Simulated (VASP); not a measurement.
Here is a VASP 6.6.1 calculation.

The input POSCAR:

```
Ru
1.0
    0.0000000000      1.8727056256      1.8727056256
    1.8727056256      0.0000000000      1.8727056256
    1.8727056256      1.8727056256      0.0000000000
Ru
1
Direct
    0.0000000000      0.0000000000      0.0000000000
```

Contents of INCAR.step1:

```
  PREC = Accurate
  ENCUT = 520
  EDIFF = 1E-5
  ISMEAR = -1
  SIGMA = 0.1
  LREAL = F
  LASPH = T
  NELM = 60
  ALGO = Normal
  ISIF = 2
  LWAVE = T
  LCHARG = F
  GGA = PE
  NBANDS = 13
```

File INCAR.step2:

```
  PREC = Accurate
  ENCUT = 520
  EDIFF = 1E-6
  ISMEAR = -1
  SIGMA = 0.1
  LREAL = F
  LASPH = T
  NELM = 60
  ALGO = Normal
  ISIF = 2
  LWAVE = F
  LCHARG = F
  GGA = PE
  LHFCALC = T
  HFSCREEN = 0.2079
  PRECFOCK = Normal
  ISTART = 1
  NBANDS = 13
```

File KPOINTS:

```
Automatic mesh
0
Gamma
  6 6 6
```

Potentials or basis: VASP PAW PBE potentials, release 64 (Ru_pv).

The run is started by

```bash
$ cat potpaw_PBE.64/Ru_pv/POTCAR > POTCAR
$ cp INCAR.step1 INCAR
$ mpirun -np 1 vasp_std > vasp.out
$ cp INCAR.step2 INCAR
$ mpirun -np 1 vasp_std > vasp.out
```

Question: What does it give for the band gap on the k mesh?

Answer: Zero (bands 7 and 8 overlap by 4.68 eV).

Question: Estimate the pressure.

Answer: 6.8 GPa.

Caveat: the k points lie up to 0.48 Å⁻¹ apart, too coarse for converged energies and pressures of a metal; an empty level that is flat over the whole mesh can mark a ghost state of the potentials, or a narrow d or f band; the PAW data sets were made with another functional, which shifts forces and pressure a little.

The HSE06 single point behind this took 12 min (wall time) on one MPI rank of Intel Xeon Platinum 8488C (Sapphire Rapids). The machine was shared with other jobs.
